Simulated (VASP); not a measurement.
# Cr (P6/mmm) in VASP: single point with PBE

Aim: the single point of Cr with PBE.

Program: VASP 6.6.1. These are calculated values, not measurements. Logs are shortened: lines on timing, memory, paths and dates and some standing lists are left out, and cuts for length are marked.

## (1) The cell of the first run

It takes space group P6/mmm (No. 191, hexagonal). The conventional cell has a = 4.217 Å, b = 4.217 Å, c = 2.610 Å, α = 90.00°, β = 90.00°, γ = 120.00°. Cr (site symmetry 6/mmm) has 14 Cr at 2.61 to 2.76 Å within 3.4 Å. Within 3.2 Å of Cr (site symmetry -6m2) lie 11 Cr at 2.43 to 2.76 Å.

This isn't the form of Cr at room conditions, which is bcc.

## (2) Single point, PBE, collinear spin, ferromagnetic start (Ti replaced by Cr, lengths x 0.921, strained)

Contents of INCAR:

```
SYSTEM = Cr
  PREC = Accurate
  ENCUT = 700
  EDIFF = 1E-6
  ISMEAR = 0
  SIGMA = 0.1
  LREAL = .False.
  LASPH = .True.
  NELM = 200
  ALGO = Normal
  ISIF = 2
  LWAVE = .False.
  LCHARG = .True.
  ISPIN = 2
  MAGMOM = 3 3 3
  LORBIT = 11
  LMAXMIX = 4
  GGA = PE
  LELF = .True.
  LVHAR = .True.
  NBANDS = 32
  GGA_COMPAT = .False.
```

Contents of KPOINTS:

```
Automatic mesh
0
Gamma
  6 6 8
  0 0 0
```

Contents of POSCAR:

```
Cr
1.0
    4.2173717590      0.0000000000      0.0000000000
   -2.1086858795      3.6523510805      0.0000000000
    0.0000000000      0.0000000000      2.6096659921
Cr
3
Direct
    0.0000000000      0.0000000000      0.0000000000
    0.3333333300      0.6666666700      0.5000000000
    0.6666666700      0.3333333300      0.5000000000
```

Potentials or basis: VASP PAW PBE potentials, release 64 (Cr_sv).

Run with:

```sh
cat potpaw_PBE.64/Cr_sv/POTCAR > POTCAR
mpirun -np 1 vasp_std > vasp.out
```

OUTCAR:

```text
SYSTEM = Cr
   PREC = Accurate
   ENCUT = 700
   EDIFF = 1E-6
   ISMEAR = 0
   LREAL = .False.
   LASPH = .True.
   NELM = 200
   ISIF = 2
   ISPIN = 2
   LORBIT = 11
   GGA = PE

 ion  position               nearest neighbor table
   1  0.000  0.000  0.000-   2 2.76   3 2.76   2 2.76   3 2.76   3 2.76   3 2.76   2 2.76   2 2.76
                             3 2.76   3 2.76   2 2.76   2 2.76
   2  0.333  0.667  0.500-   3 2.43   3 2.43   3 2.43   1 2.76   1 2.76   1 2.76   1 2.76   1 2.76
                             1 2.76
   3  0.667  0.333  0.500-   2 2.43   2 2.43   2 2.43   1 2.76   1 2.76   1 2.76   1 2.76   1 2.76
                             1 2.76

  LATTYP: Found a hexagonal cell.
 ALAT       =     4.2173717590
 C/A-ratio  =     0.6187896494

  Lattice vectors:

 A1 = (   4.2173717590,   0.0000000000,   0.0000000000)
 A2 = (  -2.1086858795,   3.6523510805,   0.0000000000)
 A3 = (   0.0000000000,   0.0000000000,   2.6096659921)

Analysis of symmetry for initial positions (statically):
=====================================================================
 Subroutine PRICEL returns:
 Original cell was already a primitive cell.

 Routine SETGRP: Setting up the symmetry group for a
 hexagonal supercell.

 Subroutine GETGRP returns: Found 24 space group operations
 (whereof 24 operations were pure point group operations)
 out of a pool of 24 trial point group operations.

The static configuration has the point symmetry D_6h.

Analysis of symmetry for dynamics (positions and initial velocities):
=====================================================================
 Subroutine PRICEL returns:
 Original cell was already a primitive cell.

 Routine SETGRP: Setting up the symmetry group for a
 hexagonal supercell.

 Subroutine GETGRP returns: Found 24 space group operations
 (whereof 24 operations were pure point group operations)
 out of a pool of 24 trial point group operations.

The dynamic configuration has the point symmetry D_6h.

Analysis of structural, dynamic, and magnetic symmetry:
=====================================================================
 Subroutine PRICEL returns:
 Original cell was already a primitive cell.

 Routine SETGRP: Setting up the symmetry group for a
 hexagonal supercell.

 Subroutine GETGRP returns: Found 24 space group operations
 (whereof 24 operations were pure point group operations)
 out of a pool of 24 trial point group operations.

The overall configuration has the point symmetry D_6h.

 Subroutine INISYM returns: Found 24 space group operations
 (whereof 24 operations are pure point group operations),
 and found     1 'primitive' translations

----------------------------------------------------------------------------------------

                                     Primitive cell

  volume of cell :      40.1975

  direct lattice vectors                    reciprocal lattice vectors
     4.217371759  0.000000000  0.000000000     0.237114501  0.136898121  0.000000000
    -2.108685879  3.652351080  0.000000000     0.000000000  0.273796242  0.000000000
     0.000000000  0.000000000  2.609665992     0.000000000  0.000000000  0.383190800

  length of vectors
     4.217371759  4.217371759  2.609665992     0.273796242  0.273796242  0.383190800

  position of ions in fractional coordinates (direct lattice)
     0.000000000  0.000000000  0.000000000
     0.333333330  0.666666670  0.500000000
     0.666666670  0.333333330  0.500000000

  ion indices of the primitive-cell ions
   primitive index   ion index
                 1           1
                 2           2
                 3           3

----------------------------------------------------------------------------------------

 KPOINTS: Automatic mesh

Automatic generation of k-mesh.
 Grid dimensions read from file:
 generate k-points for:    6    6    8

 Generating k-lattice:

  Cartesian coordinates                     Fractional coordinates (reciprocal lattice)
     0.039519083  0.022816353  0.000000000     0.166666667  0.000000000  0.000000000
     0.000000000  0.045632707  0.000000000     0.000000000  0.166666667  0.000000000
     0.000000000  0.000000000  0.047898850     0.000000000  0.000000000  0.125000000

  Length of vectors
     0.045632707  0.045632707  0.047898850

  Shift w.r.t. Gamma in fractional coordinates (k-lattice)
     0.000000000  0.000000000  0.000000000

 Subroutine IBZKPT returns following result:
 ===========================================

 Found     35 irreducible k-points:

 Following reciprocal coordinates:
            Coordinates               Weight
  0.000000  0.000000  0.000000      1.000000
  0.166667  0.000000  0.000000      6.000000
  0.333333  0.000000  0.000000      6.000000
  0.500000  0.000000  0.000000      3.000000
  0.166667  0.166667  0.000000      6.000000
  0.333333  0.166667  0.000000     12.000000
[... 16 lines left out ...]
  0.166667  0.000000  0.375000     12.000000
  0.333333  0.000000  0.375000     12.000000
 [... further k-points ...]
   k-points           NKPTS =     35   k-points in BZ     NKDIM =     35   number of bands    NBANDS=     32
   number of dos      NEDOS =    301   number of ions     NIONS =      3
   total plane-waves  NPLWV =  31104
   dimension x,y,z NGX =    36 NGY =   36 NGZ =   24
   dimension x,y,z NGXF=    72 NGYF=   72 NGZF=   48
   ions per type =               3
   NGX,Y,Z   is equivalent  to a cutoff of  14.19, 14.19, 15.29 a.u.
   NGXF,Y,Z  is equivalent  to a cutoff of  28.38, 28.38, 30.58 a.u.
 SYSTEM =  Cr
   PREC   = accura    normal or accurate (medium, high low for compatibility)
   ISTART =      0    job   : 0-new  1-cont  2-samecut
   ICHARG =      2    charge: 1-file 2-atom 10-const
   ISPIN  =      2    spin polarized calculation?
   LNONCOLLINEAR =      F non collinear calculations
   LSORBIT =      F    spin-orbit coupling
   LASPH  =      T    aspherical Exc in radial PAW
   ENCUT  =  700.0 eV  51.45 Ry    7.17 a.u.   9.10  9.10  5.63*2*pi/ulx,y,z
   NELM   =    200;   NELMIN=  2; NELMDL= -5     # of ELM steps
   EDIFF  = 0.1E-05   stopping-criterion for ELM
   LREAL  =      F    real-space projection
   EDIFFG = 0.1E-04   stopping-criterion for IOM
   NSW    =      0    number of steps for IOM
   IBRION =     -1    ionic relax: 0-MD 1-quasi-New 2-CG
   NFREE  =      0    steps in history (QN), initial steepest desc. (CG)
   ISIF   =      2    stress and relaxation
   ISYM   =      2    0-nonsym 1-usesym 2-fastsym
   POTIM  = 0.5000    time-step for ionic-motion
   TEBEG  =    0.0;   TEEND  =   0.0 temperature during run
   PSTRESS=    0.0 pullay stress
   NELECT =      42.0000    total number of electrons
   NUPDOWN=      -1.0000    fix difference up-down
   EMIN   =  10.00;   EMAX   =-10.00  energy-range for DOS
   EFERMI =   0.00;   METHOD = LEGACY
   ISMEAR =     0;   SIGMA  =   0.10  broadening in eV -4-tet -1-fermi 0-gaus
   EFERMI_NEDOS =   21; number of points for ismear=-14 and -15
   IALGO  =     38    algorithm
   IMIX   =      4    mixing-type and parameters
     AMIX     =   0.40;   BMIX     =  1.00
     AMIX_MAG =   1.60;   BMIX_MAG =  1.00
  volume/ion in A,a.u.               =      13.40        90.42
  Fermi-wavevector in a.u.,A,eV,Ry     =   1.661211  3.139234 37.546940  2.759622
  Thomas-Fermi vector in A             =   2.748314
   LORBIT       =     11    0 simple, 1 ext, 2 COOP (PROOUT), +10 PAW based schemes
   GGA     = PE    functional components
   LHFCALC =     F    Hartree Fock is set to
   AEXX    =    0.0000 exact exchange contribution
   IVDW    =     0    specifies the selected vdW correction
   LEPSILON=     F    determine dielectric tensor
   LRPA    =     F    only Hartree local field effects (RPA)
 spin polarized calculation
 Gauss-broadening in eV      SIGMA  =   0.10
  energy-cutoff  :      700.00
  volume of cell :       40.20
 maximum number of plane-waves:      1710
   NGX = 19   NGY = 19   NGZ = 11

 number of electron      42.0000050 magnetization       2.4960081

 Free energy of the ion-electron system (eV)
  ---------------------------------------------------
  ext. energy  EPLUGINS =         0.00000000
  ---------------------------------------------------
  free energy    TOTEN  =       -27.09885007 eV

  energy without entropy =      -27.07264295  energy(sigma->0) =      -27.08574651

 E-fermi :  11.5126     XC(G=0): -12.8526

 val. band max:       11.5028868958   @ k =   0.3333   0.1667   0.1250
 cond. band min:      11.5144684075   @ k =   0.0000   0.0000   0.2500
 fundamental gap:      0.0115815117
 Fermi energy:        11.5126050898

 spin component 1

 k-point     1 :       0.0000    0.0000    0.0000
  band No.  band energies     occupation
      1     -60.4758      1.00000
      2     -60.3367      1.00000
      3     -60.2035      1.00000
      4     -31.8367      1.00000
      5     -31.8367      1.00000
      6     -31.8112      1.00000
[... 24 lines left out ...]
     31      18.9627      0.00000
     32      18.9627      0.00000

 k-point     2 :       0.1667    0.0000    0.0000
  band No.  band energies     occupation
      1     -60.4710      1.00000
      2     -60.3326      1.00000
      3     -60.2126      1.00000
      4     -31.9146      1.00000
      5     -31.8857      1.00000
      6     -31.7308      1.00000
[... 24 lines left out ...]
     31      19.8215      0.00000
     32      21.3638      0.00000
[... 733 lines left out ...]
     31      20.0147      0.00000
     32      20.9502      0.00000

 k-point    24 :       0.3333    0.0000    0.3750
  band No.  band energies     occupation
      1     -60.4186      1.00000
      2     -60.2840      1.00000
      3     -60.1982      1.00000
      4     -31.9288      1.00000
      5     -31.8545      1.00000
      6     -31.8493      1.00000
[... 24 lines left out ...]
     31      19.1253      0.00000
     32      20.5970      0.00000

 [... further k-points ...]

 spin component 2

 k-point     1 :       0.0000    0.0000    0.0000
  band No.  band energies     occupation
      1     -59.7171      1.00000
      2     -59.5567      1.00000
      3     -59.3605      1.00000
      4     -31.1875      1.00000
      5     -31.1875      1.00000
      6     -30.8681      1.00000
[... 24 lines left out ...]
     31      19.4657      0.00000
     32      19.4657      0.00000

 k-point     2 :       0.1667    0.0000    0.0000
  band No.  band energies     occupation
      1     -59.7067      1.00000
      2     -59.5658      1.00000
      3     -59.3619      1.00000
      4     -31.2150      1.00000
      5     -31.1806      1.00000
      6     -30.8594      1.00000
[... 24 lines left out ...]
     31      20.3363      0.00000
     32      21.8393      0.00000
[... 733 lines left out ...]
     31      20.4796      0.00000
     32      21.3981      0.00000

 k-point    24 :       0.3333    0.0000    0.3750
  band No.  band energies     occupation
      1     -59.6382      1.00000
      2     -59.5509      1.00000
      3     -59.3273      1.00000
      4     -31.1836      1.00000
      5     -31.1808      1.00000
      6     -31.1100      1.00000
[... 24 lines left out ...]
     31      19.6542      0.00000
     32      21.0807      0.00000

 [... further k-points ...]

------------------------ aborting loop because EDIFF is reached ----------------------------------------

  FORCE on cell =-STRESS in cart. coord.  units (eV):
  Direction    XX          YY          ZZ          XY          YZ          ZX
  --------------------------------------------------------------------------------------
  -------------------------------------------------------------------------------------
  Total       -3.7377716     -3.7377716     -7.4146995      0.0000000     -0.0000000      0.0000000
  in kB     -148.9786427   -148.9786427   -295.5321991      0.0000000     -0.0000000      0.0000000
  external PRESSURE =    -197.8298282 kB  Pullay stress =       0.0000000 kB

 VOLUME and BASIS-vectors are now :
 -----------------------------------------------------------------------------
  energy-cutoff  :      700.00
  volume of cell :       40.20
      direct lattice vectors                 reciprocal lattice vectors
     4.217371759  0.000000000  0.000000000     0.237114501  0.136898121  0.000000000
    -2.108685879  3.652351080  0.000000000     0.000000000  0.273796242  0.000000000
     0.000000000  0.000000000  2.609665992     0.000000000  0.000000000  0.383190800

 POSITION                                       TOTAL-FORCE (eV/Angst)
 -----------------------------------------------------------------------------------
      0.00000      0.00000      0.00000         0.000000      0.000000     -0.000000
     -0.00000      2.43490      1.30483        -0.000000      0.000000      0.000000
      2.10869      1.21745      1.30483         0.000000      0.000000     -0.000000
 -----------------------------------------------------------------------------------
    total drift:                               -0.000000      0.000000      0.000000

  FREE ENERGIE OF THE ION-ELECTRON SYSTEM (eV)
  ---------------------------------------------------
  free  energy   TOTEN  =       -27.0988500669 eV

  energy  without entropy=      -27.0726429479  energy(sigma->0) =      -27.08574651

 total charge

# of ion       s       p       d       tot
------------------------------------------
    1        2.165   5.997   3.509  11.671
    2        2.179   5.995   3.560  11.734
    3        2.179   5.995   3.560  11.734
--------------------------------------------------
tot          6.523  17.987  10.629  35.139

 magnetization (x)

# of ion       s       p       d       tot
------------------------------------------
    1        0.003   0.007   0.956   0.966
    2        0.000   0.011   0.564   0.575
    3        0.000   0.011   0.564   0.575
--------------------------------------------------
tot          0.003   0.028   2.084   2.115
```

Run time: 4.8 min. Hardware: 1 thread of Intel Xeon Platinum 8259CL at 2.50GHz (Skylake/Cascade Lake), shared host; peak memory 0.25 GiB.

What came out:

```yaml
Free_energy: -27.0989 eV
Pressure: -19.8 GPa
Net_moment: 2.50 μB per cell
Site_moments: Cr +0.97, +0.57 (each value once) μB
Valence_electrons_inside_the_program's_atomic_spheres: Cr 11.67, 11.73 (each value once)
```

Caveat: the cell differs from its parent crystal (Ti replaced by Cr, lengths x 0.921, strained); the stress differs along the axes, from -30 to -15 GPa.
